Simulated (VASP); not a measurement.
AlP5: single point with PBE

Crystal: AlP5.

```
Al P
1.0
     2.72861    0.00000    0.00000
    -1.36431    2.36305    0.00000
     0.00000    0.00000   13.68670
Al P
1 5
Cartesian
  0.0000 0.0000 0.0000
  0.0000 1.5754 11.4356
  0.0000 0.0000 9.0624
  0.0000 1.5754 6.8433
  0.0000 0.0000 4.6243
  0.0000 1.5754 2.2511
```

The cell was generated, and may not be a known phase.

```json
{"Program": "VASP 6.6.1", "Task": "single point", "Functional": "PBE", "Potentials or basis": "VASP PAW PBE potentials, release 64 (Al, P)", "Cutoff": "520 eV", "k mesh": "6 × 6 × 1", "Occupations": "gaussian, width 0.1 eV", "Spin": "no spin polarisation", "Dipole correction": "no", "Further INCAR settings": "ALGO = Normal; EDIFF = 1e-06; NBANDS = 23"}
```

The pressure is -0.1 GPa and the largest force is 0.014 eV/Å. The band gap on the k mesh is zero (bands 14 and 15 overlap by 8.22 eV).

Forces in eV/Å, atoms in the order of the input:
```
Al   0.000  0.000  0.000
P    0.000  0.000  0.014
P    0.000  0.000  0.014
P    0.000  0.000  0.000
P    0.000  0.000 -0.014
P    0.000  0.000 -0.014
```

Stress tensor (GPa, compression positive):
```
-0.21  0.00  0.00
 0.00 -0.21  0.00
 0.00  0.00  0.01
```

Levels at points of the mesh, in eV from the Fermi level:
| k point | band 12 | band 13 | band 14 | band 15 | band 16 | band 17 |
| --- | --- | --- | --- | --- | --- | --- |
| (0.00, 0.00, 0.00) | 4.94 | 4.94 | 5.59 | 5.59 | 5.90 | 5.90 |
| (0.50, 0.00, 0.00) | -2.71 | -1.79 | -0.62 | 0.99 | 1.13 | 1.76 |

It took 10 s on 1 thread of Intel(R) Xeon(R) 6975P-C (Granite Rapids), on a shared host, peak memory 0.19 GiB.

Caveat: the k points lie up to 0.46 Å⁻¹ apart, too coarse for converged energies and pressures of a metal.
